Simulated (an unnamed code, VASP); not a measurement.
B3C2: VASP beside the unnamed code

```xyz
5
Lattice="3.1117 0.0000 0.0000 0.0000 3.1117 0.0000 0.0000 0.0000 4.5831" Properties=species:S:1:pos:R:3 pbc="T T T"
B     1.5558    0.0000    4.5532
B     0.0000    1.5558    4.5532
B     0.0000    0.0000    1.2472
C     0.0000    0.0000    3.3050
C     1.5558    1.5558    1.3282
```

Change from the starting cell: species swapped into the Cu3Te2 type (P4mm, No. 99).

Alike in both runs: task relaxation of cell and atoms; functional PBE; k mesh 6 × 6 × 4; occupations gaussian, width 0.1 eV; no spin polarisation.

|  | VASP | unnamed code |
| --- | --- | --- |
| version | VASP 6.6.1 | unnamed code |
| potentials or method | VASP PAW PBE potentials, release 64 (B, C) | scalar-relativistic, plane waves, PAW |
| plane-wave cutoff (eV) | 600 | 420 |
| valence electrons in the cell | 17 | 17 |

The unnamed code gave:

| Quantity | Value |
| --- | --- |
| gap on the k mesh at the Fermi level, each at its own relaxed structure (eV) | none |
| relaxed volume (Å³/atom) | 6.81 |
| relaxed length of the cell vector where the two differ most in proportion (Å) | 4.377 |

Q: Estimate VASP's values.

A: gap on the k mesh at the Fermi level, each at its own relaxed structure (eV): none; relaxed volume (Å³/atom): 6.76; relaxed length of the cell vector where the two differ most in proportion (Å): 4.359.

A gap of «none» marks a metal or a gap that the smearing closes.

Noted on VASP's run: the volume moved by over 15 %.

How long it took:

|  | VASP | unnamed code |
| --- | --- | --- |
| wall time | not given | 45 s |
| run on | 1 core | 1 thread |
| processor | Intel Xeon 8259CL | Intel Xeon at 2.5 GHz (Skylake/Cascade Lake) |
| launch command | `mpirun -np 1 vasp_std > vasp.out` | `dft run input.yaml --threads 1 --pin off --max-ram 2560MiB --backend cpu --events-out ev --progress --plain --runs-dir out` |

Each run was timed once on a shared host, so it is rough. The unnamed code's time covers its whole relaxation, of 10 steps. The unnamed code was a development build.
